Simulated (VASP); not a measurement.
Input of a VASP 6.6.1 run:

Contents of INCAR:

```
PREC = Accurate
ENCUT = 500
EDIFF = 1E-6
ISMEAR = 0
SIGMA = 0.05
LREAL = False
LASPH = True
NELM = 120
ALGO = Normal
ISIF = 2
LWAVE = False
LCHARG = True
GGA = PE
LELF = True
LVHAR = True
NBANDS = 14
GGA_COMPAT = False
```

Contents of KPOINTS:

```
regular mesh
0
Gamma
  8 8 8
```

The input POSCAR:

```
RaSi
1.0
    4.1224972519      0.0000000000      0.0000000000
    0.0000000000      4.1224972519      0.0000000000
    0.0000000000      0.0000000000      4.1224972519
Ra Si
1 1
Direct
    0.0000000000      0.0291085700      0.0000000000
    0.5000000000      0.5000000000      0.5000000000
```

Potentials or basis: VASP PAW PBE potentials, release 64 (Ra_sv, Si).

Run with:

```bash
$ cat potpaw_PBE.64/Ra_sv/POTCAR potpaw_PBE.64/Si/POTCAR > POTCAR
$ mpirun -np 1 vasp_std > vasp.out
```

(1) What does it give for the pressure?

(2) Estimate the largest force.

(3) Estimate the band gap on the k mesh.

Answers

(1) 0.1 GPa.

(2) 0.238 eV/Å.

(3) zero (bands 7 and 8 overlap by 3.01 eV).

Caveat: the cell differs from its parent crystal (atom 1 (Ra) moved 0.12 Å along y); spin-orbit coupling is left out, which moves the levels of the heavy elements.

The PBE single point behind this (2 atoms in its input) took 79 s (wall time) on one MPI rank of Intel Xeon 8259CL. The host was shared with other jobs, which can slow a run.
